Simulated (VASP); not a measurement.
# LaHfO (P4/nmm) in VASP: single point with PBE

Aim: the single point of LaHfO with PBE.

All numbers are computed with VASP 6.6.1; they aren't measurements. Logs are shortened: lines on timing, memory, paths and dates and some standing lists are left out, and cuts for length are marked.

## 1. The cell of the first run

Symmetry: P4/nmm, No. 129, tetragonal system. Conventional cell: a = 4.046 Å, b = 4.046 Å, c = 8.771 Å, α = 90.00°, β = 90.00°, γ = 90.00°. Within 3.1 Å of La (site symmetry 4mm) lie 4 O at 2.37 Å. Within 4.1 Å of Hf (site symmetry 4mm) lie 8 Hf at 2.97 to 4.05 Å and 5 La at 3.55 to 3.97 Å. O (site symmetry -4m2) has 4 La at 2.37 Å and 4 O at 2.86 Å within 3.1 Å.

## 2. Single point, PBE

INCAR

```
ALGO     = Normal         # electronic algorithm
EDIFF    = 1E-6           # SCF threshold, eV
ENCUT    = 600            # plane-wave cutoff, eV
GGA      = PE             # functional
GGA_COMPAT= False        
ISIF     = 2              # what is computed and relaxed
ISMEAR   = 0              # smearing method
LASPH    = True           # aspherical terms in the spheres
LCHARG   = False          # write CHGCAR
LMAXMIX  = 6              # l up to which the mixer works
LREAL    = False          # projectors in reciprocal space
LWAVE    = False          # write WAVECAR
NBANDS   = 36             # bands
NELM     = 200            # most SCF steps
PREC     = Accurate       # precision mode
SIGMA    = 0.2            # smearing width, eV
```

KPOINTS

```
k-points
0
Gamma
  4 4 2
```

POSCAR

```
LaHfO
1.0
    4.0463108338      0.0000000000      0.0000000000
    0.0000000000      4.0463108338      0.0000000000
    0.0000000000      0.0000000000      8.7709519593
La Hf O
2 2 2
Direct
    0.0000000000      0.5000000000      0.8591042401
    0.5000000000      0.0000000000      0.1408957599
    0.0000000000      0.5000000000      0.4546667733
    0.5000000000      0.0000000000      0.5453332267
    0.5000000000      0.5000000000      0.0000000000
    0.0000000000      0.0000000000      0.0000000000
```

Potentials or basis: VASP PAW PBE potentials, release 64 (La, Hf_pv, O).

Command:

```sh
> cat potpaw_PBE.64/La/POTCAR potpaw_PBE.64/Hf_pv/POTCAR potpaw_PBE.64/O/POTCAR > POTCAR
> mpirun -np 1 vasp_std > vasp.out
```

OUTCAR:

```text
EDIFF = 1E-6
   ENCUT = 600
   GGA = PE
   ISIF = 2
   ISMEAR = 0
   LASPH = True
   LREAL = False
   NELM = 200
   PREC = Accurate

 ion  position               nearest neighbor table
   1  0.000  0.500  0.859-   5 2.37   6 2.37   6 2.37   5 2.37   3 3.55
   2  0.500  0.000  0.141-   5 2.37   6 2.37   5 2.37   6 2.37   4 3.55
   3  0.000  0.500  0.455-   4 2.97   4 2.97   4 2.97   4 2.97   1 3.55
   4  0.500  0.000  0.545-   3 2.97   3 2.97   3 2.97   3 2.97   2 3.55
   5  0.500  0.500  0.000-   1 2.37   2 2.37   2 2.37   1 2.37
   6  0.000  0.000  0.000-   1 2.37   2 2.37   1 2.37   2 2.37

  LATTYP: Found a simple tetragonal cell.
 ALAT       =     4.0463108338
 C/A-ratio  =     2.1676416666

  Lattice vectors:

 A1 = (   4.0463108338,   0.0000000000,   0.0000000000)
 A2 = (   0.0000000000,   4.0463108338,   0.0000000000)
 A3 = (   0.0000000000,   0.0000000000,   8.7709519593)

Analysis of symmetry for initial positions (statically):
=====================================================================
 Subroutine PRICEL returns:
 Original cell was already a primitive cell.

 Routine SETGRP: Setting up the symmetry group for a
 simple tetragonal supercell.

 Subroutine GETGRP returns: Found 16 space group operations
 (whereof  8 operations were pure point group operations)
 out of a pool of 16 trial point group operations.

The static configuration has the point symmetry D_2d.
 The point group associated with its full space group is D_4h.

Analysis of symmetry for dynamics (positions and initial velocities):
=====================================================================
 Subroutine PRICEL returns:
 Original cell was already a primitive cell.

 Routine SETGRP: Setting up the symmetry group for a
 simple tetragonal supercell.

 Subroutine GETGRP returns: Found 16 space group operations
 (whereof  8 operations were pure point group operations)
 out of a pool of 16 trial point group operations.

The dynamic configuration has the point symmetry D_2d.
 The point group associated with its full space group is D_4h.

 Subroutine INISYM returns: Found 16 space group operations
 (whereof  8 operations are pure point group operations),
 and found     1 'primitive' translations

----------------------------------------------------------------------------------------

                                     Primitive cell

  volume of cell :     143.6036

  direct lattice vectors                    reciprocal lattice vectors
     4.046310834  0.000000000  0.000000000     0.247138700  0.000000000  0.000000000
     0.000000000  4.046310834  0.000000000     0.000000000  0.247138700  0.000000000
     0.000000000  0.000000000  8.770951959     0.000000000  0.000000000  0.114012710

  length of vectors
     4.046310834  4.046310834  8.770951959     0.247138700  0.247138700  0.114012710

  position of ions in fractional coordinates (direct lattice)
     0.000000000  0.500000000  0.859104240
     0.500000000  0.000000000  0.140895760
     0.000000000  0.500000000  0.454666773
     0.500000000  0.000000000  0.545333227
     0.500000000  0.500000000  0.000000000
     0.000000000  0.000000000  0.000000000

  ion indices of the primitive-cell ions
   primitive index   ion index
                 1           1
                 2           2
                 3           3
                 4           4
                 5           5
                 6           6

----------------------------------------------------------------------------------------

 KPOINTS: k-points

Automatic generation of k-mesh.
 Grid dimensions read from file:
 generate k-points for:    4    4    2

 Generating k-lattice:

  Cartesian coordinates                     Fractional coordinates (reciprocal lattice)
     0.061784675  0.000000000  0.000000000     0.250000000  0.000000000  0.000000000
     0.000000000  0.061784675  0.000000000     0.000000000  0.250000000  0.000000000
     0.000000000  0.000000000  0.057006355     0.000000000  0.000000000  0.500000000

  Length of vectors
     0.061784675  0.061784675  0.057006355

  Shift w.r.t. Gamma in fractional coordinates (k-lattice)
     0.000000000  0.000000000  0.000000000

 Subroutine IBZKPT returns following result:
 ===========================================

 Found     12 irreducible k-points:

 Following reciprocal coordinates:
            Coordinates               Weight
  0.000000  0.000000  0.000000      1.000000
  0.250000  0.000000  0.000000      4.000000
  0.500000  0.000000  0.000000      2.000000
  0.250000  0.250000  0.000000      4.000000
  0.500000  0.250000  0.000000      4.000000
  0.500000  0.500000  0.000000      1.000000
  0.000000  0.000000  0.500000      1.000000
  0.250000  0.000000  0.500000      4.000000
  0.500000  0.000000  0.500000      2.000000
  0.250000  0.250000  0.500000      4.000000
  0.500000  0.250000  0.500000      4.000000
  0.500000  0.500000  0.500000      1.000000
   k-points           NKPTS =     12   k-points in BZ     NKDIM =     12   number of bands    NBANDS=     36
   number of dos      NEDOS =    301   number of ions     NIONS =      6
   total plane-waves  NPLWV =  71680
   dimension x,y,z NGX =    32 NGY =   32 NGZ =   70
   dimension x,y,z NGXF=    64 NGYF=   64 NGZF=  140
   ions per type =               2   2   2
   NGX,Y,Z   is equivalent  to a cutoff of  13.15, 13.15, 13.27 a.u.
   NGXF,Y,Z  is equivalent  to a cutoff of  26.29, 26.29, 26.54 a.u.
 SYSTEM =  unknown system
   PREC   = accura    normal or accurate (medium, high low for compatibility)
   ISTART =      0    job   : 0-new  1-cont  2-samecut
   ICHARG =      2    charge: 1-file 2-atom 10-const
   ISPIN  =      1    spin polarized calculation?
   LNONCOLLINEAR =      F non collinear calculations
   LSORBIT =      F    spin-orbit coupling
   LASPH  =      T    aspherical Exc in radial PAW
   ENCUT  =  600.0 eV  44.10 Ry    6.64 a.u.   8.08  8.08 17.52*2*pi/ulx,y,z
   NELM   =    200;   NELMIN=  2; NELMDL= -5     # of ELM steps
   EDIFF  = 0.1E-05   stopping-criterion for ELM
   LREAL  =      F    real-space projection
[... 7 lines left out ...]
   TEBEG  =    0.0;   TEEND  =   0.0 temperature during run
   PSTRESS=    0.0 pullay stress
   NELECT =      54.0000    total number of electrons
   NUPDOWN=      -1.0000    fix difference up-down
   EMIN   =  10.00;   EMAX   =-10.00  energy-range for DOS
   EFERMI =   0.00;   METHOD = LEGACY
   ISMEAR =     0;   SIGMA  =   0.20  broadening in eV -4-tet -1-fermi 0-gaus
   EFERMI_NEDOS =   21; number of points for ismear=-14 and -15
   IALGO  =     38    algorithm
   IMIX   =      4    mixing-type and parameters
     AMIX     =   0.40;   BMIX     =  1.00
     AMIX_MAG =   1.60;   BMIX_MAG =  1.00
  volume/ion in A,a.u.               =      23.93       161.51
  Fermi-wavevector in a.u.,A,eV,Ry     =   1.181638  2.232972 18.997375  1.396268
  Thomas-Fermi vector in A             =   2.317907
   LORBIT       =      0    0 simple, 1 ext, 2 COOP (PROOUT), +10 PAW based schemes
   GGA     = PE    functional components
   LHFCALC =     F    Hartree Fock is set to
   AEXX    =    0.0000 exact exchange contribution
   IVDW    =     0    specifies the selected vdW correction
   LEPSILON=     F    determine dielectric tensor
   LRPA    =     F    only Hartree local field effects (RPA)
 non-spin polarized calculation
 Gauss-broadening in eV      SIGMA  =   0.20
  energy-cutoff  :      600.00
  volume of cell :      143.60
 maximum number of plane-waves:      4832
   NGX = 17   NGY = 17   NGZ = 35

 number of electron      54.0000006 magnetization

 Free energy of the ion-electron system (eV)
  ---------------------------------------------------
  ext. energy  EPLUGINS =         0.00000000
  ---------------------------------------------------
  free energy    TOTEN  =       -48.99279313 eV

  energy without entropy =      -48.88670486  energy(sigma->0) =      -48.93974899

 E-fermi :   5.8014     XC(G=0):  -9.8482

 val. band max:        5.6402591408   @ k =   0.2500   0.2500   0.5000
 cond. band min:       5.8737432568   @ k =   0.5000   0.2500   0.5000
 fundamental gap:      0.2334841160
 Fermi energy:         5.8013782564

 k-point     1 :       0.0000    0.0000    0.0000
  band No.  band energies     occupation
      1     -26.6717      2.00000
      2     -26.4495      2.00000
      3     -25.0805      2.00000
      4     -25.0805      2.00000
      5     -24.9324      2.00000
      6     -24.8878      2.00000
[... 28 lines left out ...]
     35       8.2811      0.00000
     36       8.2857      0.00000

 k-point     2 :       0.2500    0.0000    0.0000
  band No.  band energies     occupation
      1     -26.6150      2.00000
      2     -26.4566      2.00000
      3     -25.0795      2.00000
      4     -24.9959      2.00000
      5     -24.9268      2.00000
      6     -24.8555      2.00000
[... 28 lines left out ...]
     35       8.2492      0.00000
     36       8.3034      0.00000

 k-point     3 :       0.5000    0.0000    0.0000
  band No.  band energies     occupation
      1     -26.5106      2.00000
      2     -26.5106      2.00000
      3     -25.0178      2.00000
      4     -25.0178      2.00000
      5     -24.7884      2.00000
      6     -24.7884      2.00000
[... 28 lines left out ...]
     35       8.1621      0.00000
     36       8.1623      0.00000
[... 274 lines left out ...]
 k-point    11 :       0.5000    0.2500    0.5000
  band No.  band energies     occupation
      1     -26.4851      2.00000
      2     -26.4851      2.00000
      3     -25.1043      2.00000
      4     -25.1043      2.00000
      5     -24.8921      2.00000
      6     -24.8921      2.00000
[... 28 lines left out ...]
     35       8.3186      0.00000
     36       8.3263      0.00000

 k-point    12 :       0.5000    0.5000    0.5000
  band No.  band energies     occupation
      1     -26.4592      2.00000
      2     -26.4592      2.00000
      3     -25.1890      2.00000
      4     -25.1890      2.00000
      5     -24.9056      2.00000
      6     -24.9056      2.00000
[... 28 lines left out ...]
     35       8.1412      0.00000
     36       8.1413      0.00000

------------------------ aborting loop because EDIFF is reached ----------------------------------------

  FORCE on cell =-STRESS in cart. coord.  units (eV):
  Direction    XX          YY          ZZ          XY          YZ          ZX
  --------------------------------------------------------------------------------------
  -------------------------------------------------------------------------------------
  Total       -0.3118438     -0.3118438      0.3623729      0.0000000      0.0000000      0.0000000
  in kB       -3.4792247     -3.4792247      4.0429754      0.0000000      0.0000000      0.0000000
  external PRESSURE =      -0.9718246 kB  Pullay stress =       0.0000000 kB

 VOLUME and BASIS-vectors are now :
 -----------------------------------------------------------------------------
  energy-cutoff  :      600.00
  volume of cell :      143.60
      direct lattice vectors                 reciprocal lattice vectors
     4.046310834  0.000000000  0.000000000     0.247138700  0.000000000  0.000000000
     0.000000000  4.046310834  0.000000000     0.000000000  0.247138700  0.000000000
     0.000000000  0.000000000  8.770951959     0.000000000  0.000000000  0.114012710

 POSITION                                       TOTAL-FORCE (eV/Angst)
 -----------------------------------------------------------------------------------
      0.00000      2.02316      7.53516         0.000000     -0.000000      0.050720
      2.02316      0.00000      1.23579         0.000000     -0.000000     -0.050720
      0.00000      2.02316      3.98786        -0.000000     -0.000000     -0.015112
      2.02316      0.00000      4.78309         0.000000     -0.000000      0.015112
      2.02316      2.02316      0.00000         0.000000     -0.000000      0.000000
      0.00000      0.00000      0.00000         0.000000      0.000000      0.000000
 -----------------------------------------------------------------------------------
    total drift:                                0.000000     -0.000000     -0.000000

  FREE ENERGIE OF THE ION-ELECTRON SYSTEM (eV)
  ---------------------------------------------------
  free  energy   TOTEN  =       -48.9927931305 eV

  energy  without entropy=      -48.8867048594  energy(sigma->0) =      -48.93974899
```

It took 1.8 min on 1 thread of Intel Xeon 8481C, shared host; peak memory 0.31 GiB.

Results:

- Free energy: -48.9928 eV
- Pressure: -0.1 GPa
- Largest force: 0.051 eV/Å
- Band gap on the k mesh: zero (bands 27 and 28 overlap by 0.55 eV)

Forces on the atoms (eV/Å):
```
La   0.000  0.000  0.051
La   0.000  0.000 -0.051
Hf   0.000  0.000 -0.015
Hf   0.000  0.000  0.015
O    0.000  0.000  0.000
O    0.000  0.000  0.000
```

Caveat: the k points lie up to 0.39 Å⁻¹ apart, too coarse for converged energies and pressures of a metal; spin-orbit coupling is left out, which moves the levels of the heavy elements.

The gap in the log of VASP goes by the Fermi energy; the results here count the filled bands.